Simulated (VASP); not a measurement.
# LaSb (Fm-3m) in VASP: a series of runs

LaSb is run at these levels: LDA; tasks: single point, relaxation of the atoms.

Everything below comes from runs of VASP 6.6.1. Logs are shortened: lines on timing, memory, paths and dates and some standing lists are left out, and cuts for length are marked.

**1. The cell of the first run**

It takes space group Fm-3m (No. 225, cubic). Conventional cell: a = 4.973 Å, b = 4.973 Å, c = 4.973 Å, α = 90.00°, β = 90.00°, γ = 90.00°. La (site symmetry m-3m) has 6 Sb at 2.49 Å within 3.3 Å. Within 3.3 Å of Sb (site symmetry m-3m) lie 6 La at 2.49 Å.

**2. Single point, LDA**

INCAR

```
SYSTEM = LaSb
  PREC = Accurate
  ENCUT = 500
  EDIFF = 1E-6
  ISMEAR = -1
  SIGMA = 0.05
  LREAL = .False.
  LASPH = .True.
  NELM = 200
  ALGO = Normal
  ISIF = 2
  LWAVE = .False.
  LCHARG = .False.
  GGA = CA
  NBANDS = 15
  GGA_COMPAT = .False.
  LMAXMIX = 6
```

KPOINTS

```
Automatic mesh
0
Gamma
  12 12 12
  0 0 0
```

POSCAR

```
LaSb
1.0
    0.0000000000      2.4866741081      2.4866741081
    2.4866741081      0.0000000000      2.4866741081
    2.4866741081      2.4866741081      0.0000000000
La Sb
1 1
Direct
    0.0000000000      0.0000000000      0.0000000000
    0.5000000000      0.5000000000      0.5000000000
```

Potentials or basis: VASP PAW LDA potentials, release 64 (La, Sb).

Run with:

```console
cat potpaw_LDA.64/La/POTCAR potpaw_LDA.64/Sb/POTCAR > POTCAR
mpirun -np 1 vasp_std > vasp.out
```

OUTCAR:

```text
SYSTEM = LaSb
   PREC = Accurate
   ENCUT = 500
   EDIFF = 1E-6
   ISMEAR = -1
   LREAL = .False.
   LASPH = .True.
   NELM = 200
   ISIF = 2
   GGA = CA

 ion  position               nearest neighbor table
   1  0.000  0.000  0.000-   2 2.49   2 2.49   2 2.49   2 2.49   2 2.49   2 2.49
   2  0.500  0.500  0.500-   1 2.49   1 2.49   1 2.49   1 2.49   1 2.49   1 2.49

  LATTYP: Found a face centered cubic cell.
 ALAT       =     4.9733482162

  Lattice vectors:

 A1 = (   0.0000000000,   2.4866741081,   2.4866741081)
 A2 = (   2.4866741081,   0.0000000000,   2.4866741081)
 A3 = (   2.4866741081,   2.4866741081,   0.0000000000)

Analysis of symmetry for initial positions (statically):
=====================================================================
 Subroutine PRICEL returns:
 Original cell was already a primitive cell.

 Routine SETGRP: Setting up the symmetry group for a
 face centered cubic supercell.

 Subroutine GETGRP returns: Found 48 space group operations
 (whereof 48 operations were pure point group operations)
 out of a pool of 48 trial point group operations.

The static configuration has the point symmetry O_h .

Analysis of symmetry for dynamics (positions and initial velocities):
=====================================================================
 Subroutine PRICEL returns:
 Original cell was already a primitive cell.

 Routine SETGRP: Setting up the symmetry group for a
 face centered cubic supercell.

 Subroutine GETGRP returns: Found 48 space group operations
 (whereof 48 operations were pure point group operations)
 out of a pool of 48 trial point group operations.

The dynamic configuration has the point symmetry O_h .

 Subroutine INISYM returns: Found 48 space group operations
 (whereof 48 operations are pure point group operations),
 and found     1 'primitive' translations

----------------------------------------------------------------------------------------

                                     Primitive cell

  volume of cell :      30.7529

  direct lattice vectors                    reciprocal lattice vectors
     0.000000000  2.486674108  2.486674108    -0.201071784  0.201071784  0.201071784
     2.486674108  0.000000000  2.486674108     0.201071784 -0.201071784  0.201071784
     2.486674108  2.486674108  0.000000000     0.201071784  0.201071784 -0.201071784

  length of vectors
[... 91 lines left out ...]
   TEBEG  =    0.0;   TEEND  =   0.0 temperature during run
   PSTRESS=    0.0 pullay stress
   NELECT =      16.0000    total number of electrons
   NUPDOWN=      -1.0000    fix difference up-down
   EMIN   =  10.00;   EMAX   =-10.00  energy-range for DOS
   EFERMI =   0.00;   METHOD = LEGACY
   ISMEAR =    -1;   SIGMA  =   0.05  broadening in eV -4-tet -1-fermi 0-gaus
   EFERMI_NEDOS =   21; number of points for ismear=-14 and -15
   IALGO  =     38    algorithm
   IMIX   =      4    mixing-type and parameters
     AMIX     =   0.40;   BMIX     =  1.00
     AMIX_MAG =   1.60;   BMIX_MAG =  1.00
  volume/ion in A,a.u.               =      15.38       103.77
  Fermi-wavevector in a.u.,A,eV,Ry     =   1.316697  2.488197 23.588310  1.733692
  Thomas-Fermi vector in A             =   2.446791
   LORBIT       =      0    0 simple, 1 ext, 2 COOP (PROOUT), +10 PAW based schemes
   GGA     = CA    functional components
   LHFCALC =     F    Hartree Fock is set to
   AEXX    =    0.0000 exact exchange contribution
   IVDW    =     0    specifies the selected vdW correction
   LEPSILON=     F    determine dielectric tensor
   LRPA    =     F    only Hartree local field effects (RPA)
 non-spin polarized calculation
  energy-cutoff  :      500.00
  volume of cell :       30.75
 maximum number of plane-waves:       797
 NGX is ok and might be reduce to    28

 number of electron      16.0000000 magnetization

 Free energy of the ion-electron system (eV)
  ---------------------------------------------------
  ext. energy  EPLUGINS =         0.00000000
  ---------------------------------------------------
  free energy    TOTEN  =        -1.01649441 eV

  energy without entropy =       -1.01165844  energy(sigma->0) =       -1.01407643

 E-fermi :  18.5183     XC(G=0): -13.3463

 val. band max:       18.4849570498   @ k =  -0.0833   0.0833   0.0000
 cond. band min:      18.5195000739   @ k =   0.0000   0.0000   0.0000
 fundamental gap:      0.0345430241
 Fermi energy:        18.5182595876

 k-point     1 :       0.0000    0.0000    0.0000
  band No.  band energies     occupation
      1     -14.0414      2.00000
      2       3.0330      2.00000
      3       3.0330      2.00000
      4       3.0330      2.00000
      5       8.1277      2.00000
      6      18.3055      1.97199
      7      18.3055      1.97199
      8      18.3055      1.97199
      9      18.5195      0.98760
     10      18.5195      0.98760
     11      18.5195      0.98759
     12      19.7272      0.00000
     13      21.1193      0.00000
     14      21.1193      0.00000
[... 401 lines left out ...]
      2      -0.8822      2.00000
      3       2.1672      2.00000
      4       3.0085      2.00000
      5      11.3796      2.00000
      6      13.6170      2.00000
      7      14.8181      2.00000
      8      16.9867      2.00000
      9      20.0925      0.00000
     10      20.9069      0.00000
     11      20.9214      0.00000
     12      22.3691      0.00000
     13      22.4379      0.00000
     14      22.8158      0.00000
     15      22.8619      0.00000

 [... further k-points ...]

------------------------ aborting loop because EDIFF is reached ----------------------------------------

  FORCE on cell =-STRESS in cart. coord.  units (eV):
  Direction    XX          YY          ZZ          XY          YZ          ZX
  --------------------------------------------------------------------------------------
  -------------------------------------------------------------------------------------
  Total       39.0483766     39.0483766     39.0483766      0.0000000      0.0000000     -0.0000000
  in kB     2034.3559949   2034.3559949   2034.3559949      0.0000000      0.0000000     -0.0000000
  external PRESSURE =    2034.3559949 kB  Pullay stress =       0.0000000 kB

 VOLUME and BASIS-vectors are now :
 -----------------------------------------------------------------------------
  energy-cutoff  :      500.00
  volume of cell :       30.75
      direct lattice vectors                 reciprocal lattice vectors
     0.000000000  2.486674108  2.486674108    -0.201071784  0.201071784  0.201071784
     2.486674108  0.000000000  2.486674108     0.201071784 -0.201071784  0.201071784
     2.486674108  2.486674108  0.000000000     0.201071784  0.201071784 -0.201071784

 POSITION                                       TOTAL-FORCE (eV/Angst)
 -----------------------------------------------------------------------------------
      0.00000      0.00000      0.00000         0.000000      0.000000      0.000000
      2.48667      2.48667      2.48667         0.000000      0.000000      0.000000
 -----------------------------------------------------------------------------------
    total drift:                               -0.000000      0.000000      0.000000

  FREE ENERGIE OF THE ION-ELECTRON SYSTEM (eV)
  ---------------------------------------------------
  free  energy   TOTEN  =        -1.0164944132 eV

  energy  without entropy=       -1.0116584407  energy(sigma->0) =       -1.01407643
```

Run time: 33 s. Hardware: 1 thread of Intel Xeon 8481C, shared host; peak memory 0.18 GiB.

Results:

- Free energy: -1.0165 eV
- Pressure: 203.4 GPa
- Band gap on the k mesh: zero (bands 8 and 9 overlap by 1.82 eV)

Levels at points of the mesh, in eV from the Fermi level:
| k point | band 5 | band 6 | band 7 | band 8 | band 9 | band 10 | band 11 | band 12 |
| --- | --- | --- | --- | --- | --- | --- | --- | --- |
| (0.00, 0.00, 0.00) | -10.39 | -0.21 | -0.21 | -0.21 | 0.00 | 0.00 | 0.00 | 1.21 |
| (0.50, 0.00, 0.00) | -6.21 | -4.42 | -4.42 | -4.38 | 2.21 | 2.91 | 2.91 | 4.11 |
| (0.50, 0.50, 0.00) | -11.62 | -3.75 | 1.05 | 1.05 | 1.51 | 2.90 | 3.50 | 3.50 |

Caveat: the cell stands under pressure; spin-orbit coupling is left out, which moves the levels of the heavy elements.

**3. Relaxation of the atoms, LDA**

INCAR

```
ALGO = Normal ; EDIFF = 1E-7
EDIFFG = -0.01 ; ENCUT = 450
GGA_COMPAT = F ; IBRION = 2
ISIF = 2 ; ISMEAR = -1
LASPH = T ; LCHARG = F
LMAXMIX = 6 ; LREAL = F
LWAVE = F ; NELM = 200
NELMIN = 4 ; NSW = 50
PREC = Accurate ; SIGMA = 0.05
```

KPOINTS

```
k-points
0
Gamma
  12 12 12
```

POSCAR is that of step 2.

Potentials or basis: VASP PAW LDA potentials, release 64 (La, Sb).

Run with:

```console
cat potpaw_LDA.64/La/POTCAR potpaw_LDA.64/Sb/POTCAR > POTCAR
mpirun -np 1 vasp_std > vasp.out
```

OUTCAR:

```text
EDIFF = 1E-7
   EDIFFG = -0.01
   ENCUT = 450
   IBRION = 2
   ISIF = 2
   ISMEAR = -1
   LASPH = T
   LREAL = F
   NELM = 200
   NELMIN = 4
   NSW = 50
   PREC = Accurate

 ion  position               nearest neighbor table
   1  0.000  0.000  0.000-   2 2.49   2 2.49   2 2.49   2 2.49   2 2.49   2 2.49
   2  0.500  0.500  0.500-   1 2.49   1 2.49   1 2.49   1 2.49   1 2.49   1 2.49

  LATTYP: Found a face centered cubic cell.
 ALAT       =     4.9733482162

  Lattice vectors:

 A1 = (   0.0000000000,   2.4866741081,   2.4866741081)
 A2 = (   2.4866741081,   0.0000000000,   2.4866741081)
 A3 = (   2.4866741081,   2.4866741081,   0.0000000000)

Analysis of symmetry for initial positions (statically):
=====================================================================
 Subroutine PRICEL returns:
 Original cell was already a primitive cell.

 Routine SETGRP: Setting up the symmetry group for a
 face centered cubic supercell.

 Subroutine GETGRP returns: Found 48 space group operations
 (whereof 48 operations were pure point group operations)
 out of a pool of 48 trial point group operations.

The static configuration has the point symmetry O_h .

Analysis of symmetry for dynamics (positions and initial velocities):
=====================================================================
 Subroutine PRICEL returns:
 Original cell was already a primitive cell.

 Routine SETGRP: Setting up the symmetry group for a
 face centered cubic supercell.

 Subroutine GETGRP returns: Found 48 space group operations
 (whereof 48 operations were pure point group operations)
 out of a pool of 48 trial point group operations.

The dynamic configuration has the point symmetry O_h .

 Subroutine INISYM returns: Found 48 space group operations
 (whereof 48 operations are pure point group operations),
 and found     1 'primitive' translations

----------------------------------------------------------------------------------------

                                     Primitive cell

  volume of cell :      30.7529

  direct lattice vectors                    reciprocal lattice vectors
     0.000000000  2.486674108  2.486674108    -0.201071784  0.201071784  0.201071784
     2.486674108  0.000000000  2.486674108     0.201071784 -0.201071784  0.201071784
     2.486674108  2.486674108  0.000000000     0.201071784  0.201071784 -0.201071784

  length of vectors
     3.516688249  3.516688249  3.516688249     0.348266546  0.348266546  0.348266546

  position of ions in fractional coordinates (direct lattice)
     0.000000000  0.000000000  0.000000000
     0.500000000  0.500000000  0.500000000

  ion indices of the primitive-cell ions
   primitive index   ion index
                 1           1
                 2           2

----------------------------------------------------------------------------------------

 KPOINTS: k-points

Automatic generation of k-mesh.
 Grid dimensions read from file:
 generate k-points for:   12   12   12

 Generating k-lattice:

  Cartesian coordinates                     Fractional coordinates (reciprocal lattice)
    -0.016755982  0.016755982  0.016755982     0.083333333  0.000000000  0.000000000
     0.016755982 -0.016755982  0.016755982     0.000000000  0.083333333  0.000000000
[... 42 lines left out ...]
   total plane-waves  NPLWV =  13824
   dimension x,y,z NGX =    24 NGY =   24 NGZ =   24
   dimension x,y,z NGXF=    48 NGYF=   48 NGZF=   48
   ions per type =               1   1
   NGX,Y,Z   is equivalent  to a cutoff of  11.35, 11.35, 11.35 a.u.
   NGXF,Y,Z  is equivalent  to a cutoff of  22.69, 22.69, 22.69 a.u.
 SYSTEM =  unknown system
   PREC   = accura    normal or accurate (medium, high low for compatibility)
   ISTART =      0    job   : 0-new  1-cont  2-samecut
   ICHARG =      2    charge: 1-file 2-atom 10-const
   ISPIN  =      1    spin polarized calculation?
   LNONCOLLINEAR =      F non collinear calculations
   LSORBIT =      F    spin-orbit coupling
   LASPH  =      T    aspherical Exc in radial PAW
   ENCUT  =  450.0 eV  33.07 Ry    5.75 a.u.   6.08  6.08  6.08*2*pi/ulx,y,z
   NELM   =    200;   NELMIN=  4; NELMDL= -5     # of ELM steps
   EDIFF  = 0.1E-06   stopping-criterion for ELM
   LREAL  =      F    real-space projection
   EDIFFG = -.1E-01   stopping-criterion for IOM
   NSW    =     50    number of steps for IOM
   IBRION =      2    ionic relax: 0-MD 1-quasi-New 2-CG
   NFREE  =      1    steps in history (QN), initial steepest desc. (CG)
   ISIF   =      2    stress and relaxation
   ISYM   =      2    0-nonsym 1-usesym 2-fastsym
   POTIM  = 0.5000    time-step for ionic-motion
   TEBEG  =    0.0;   TEEND  =   0.0 temperature during run
   PSTRESS=    0.0 pullay stress
   NELECT =      16.0000    total number of electrons
   NUPDOWN=      -1.0000    fix difference up-down
   EMIN   =  10.00;   EMAX   =-10.00  energy-range for DOS
   EFERMI =   0.00;   METHOD = LEGACY
   ISMEAR =    -1;   SIGMA  =   0.05  broadening in eV -4-tet -1-fermi 0-gaus
   EFERMI_NEDOS =   21; number of points for ismear=-14 and -15
   IALGO  =     38    algorithm
   IMIX   =      4    mixing-type and parameters
     AMIX     =   0.40;   BMIX     =  1.00
     AMIX_MAG =   1.60;   BMIX_MAG =  1.00
  volume/ion in A,a.u.               =      15.38       103.77
  Fermi-wavevector in a.u.,A,eV,Ry     =   1.316697  2.488197 23.588310  1.733692
  Thomas-Fermi vector in A             =   2.446791
   LORBIT       =      0    0 simple, 1 ext, 2 COOP (PROOUT), +10 PAW based schemes
   GGA     = CA    functional components
   LHFCALC =     F    Hartree Fock is set to
   AEXX    =    0.0000 exact exchange contribution
   IVDW    =     0    specifies the selected vdW correction
   LEPSILON=     F    determine dielectric tensor
   LRPA    =     F    only Hartree local field effects (RPA)
 conjugate gradient relaxation of ions
 non-spin polarized calculation
  energy-cutoff  :      450.00
  volume of cell :       30.75
 maximum number of plane-waves:       684
   NGX = 13   NGY = 13   NGZ = 13

 number of electron      15.9999998 magnetization

 Free energy of the ion-electron system (eV)
  ---------------------------------------------------
  ext. energy  EPLUGINS =         0.00000000
  ---------------------------------------------------
  free energy    TOTEN  =        -1.01611953 eV

  energy without entropy =       -1.01128416  energy(sigma->0) =       -1.01370185

 E-fermi :  18.5184     XC(G=0): -13.3463

 val. band max:       18.4850545918   @ k =  -0.0833   0.0833   0.0000
 cond. band min:      18.5196495069   @ k =   0.0000   0.0000   0.0000
 fundamental gap:      0.0345949151
 Fermi energy:        18.5184035084

 k-point     1 :       0.0000    0.0000    0.0000
  band No.  band energies     occupation
      1     -14.0414      2.00000
      2       3.0331      2.00000
      3       3.0331      2.00000
      4       3.0331      2.00000
      5       8.1278      2.00000
      6      18.3056      1.97202
      7      18.3056      1.97202
      8      18.3056      1.97202
      9      18.5196      0.98754
     10      18.5196      0.98754
     11      18.5196      0.98754
     12      19.7274      0.00000
[... 331 lines left out ...]
 k-point    24 :      -0.4167    0.1667    0.0000
  band No.  band energies     occupation
      1     -13.1579      2.00000
      2      -0.8821      2.00000
      3       2.1673      2.00000
      4       3.0087      2.00000
      5      11.3797      2.00000
      6      13.6172      2.00000
      7      14.8182      2.00000
      8      16.9868      2.00000
      9      20.0927      0.00000
     10      20.9071      0.00000
     11      20.9216      0.00000
     12      22.3709      0.00000

 [... further k-points ...]

------------------------ aborting loop because EDIFF is reached ----------------------------------------

  FORCE on cell =-STRESS in cart. coord.  units (eV):
  Direction    XX          YY          ZZ          XY          YZ          ZX
  --------------------------------------------------------------------------------------
  -------------------------------------------------------------------------------------
  Total       39.0473005     39.0473005     39.0473005     -0.0000000     -0.0000000      0.0000000
  in kB     2034.2999323   2034.2999323   2034.2999323     -0.0000000     -0.0000000      0.0000000
  external PRESSURE =    2034.2999323 kB  Pullay stress =       0.0000000 kB

 VOLUME and BASIS-vectors are now :
 -----------------------------------------------------------------------------
  energy-cutoff  :      450.00
  volume of cell :       30.75
      direct lattice vectors                 reciprocal lattice vectors
     0.000000000  2.486674108  2.486674108    -0.201071784  0.201071784  0.201071784
     2.486674108  0.000000000  2.486674108     0.201071784 -0.201071784  0.201071784
     2.486674108  2.486674108  0.000000000     0.201071784  0.201071784 -0.201071784

 POSITION                                       TOTAL-FORCE (eV/Angst)
 -----------------------------------------------------------------------------------
      0.00000      0.00000      0.00000        -0.000000     -0.000000      0.000000
      2.48667      2.48667      2.48667         0.000000      0.000000      0.000000
 -----------------------------------------------------------------------------------
    total drift:                                0.000000     -0.000000     -0.000000

  FREE ENERGIE OF THE ION-ELECTRON SYSTEM (eV)
  ---------------------------------------------------
  free  energy   TOTEN  =        -1.0161195345 eV

  energy  without entropy=       -1.0112841570  energy(sigma->0) =       -1.01370185

 reached required accuracy - stopping structural energy minimisation
```

CONTCAR:

```text
LaSb
   1.00000000000000
     0.0000000000000000    2.4866741080999999    2.4866741080999999
     2.4866741080999999    0.0000000000000000    2.4866741080999999
     2.4866741080999999    2.4866741080999999    0.0000000000000000
  La              Sb
     1     1
Direct
     0.0000000000000000    0.0000000000000000    0.0000000000000000
     0.5000000000000000    0.5000000000000000    0.5000000000000000

  0.00000000E+00  0.00000000E+00  0.00000000E+00
  0.00000000E+00  0.00000000E+00  0.00000000E+00
```

Run time: 12 s. Hardware: 1 thread of Intel Xeon 8481C, shared host; peak memory 0.16 GiB.

Results:

```yaml
Free_energy: -1.0161 eV
Pressure_after_relaxing: 203.4 GPa
Band_gap_on_the_k_mesh: zero (bands 8 and 9 overlap by 1.82 eV)
```

Final structure:
```yaml
crystal:
  lattice:
    - [0.00000, 2.48667, 2.48667]
    - [2.48667, 0.00000, 2.48667]
    - [2.48667, 2.48667, 0.00000]
  atoms:
    - { symbol: La, position: [0.00000, 0.00000, 0.00000] }
    - { symbol: Sb, position: [0.50000, 0.50000, 0.50000] }
```

Caveat: the relaxation stopped at its first step, so nothing moved; spin-orbit coupling is left out, which moves the levels of the heavy elements.

The gap in the log of VASP goes by the Fermi energy; the results here count the filled bands.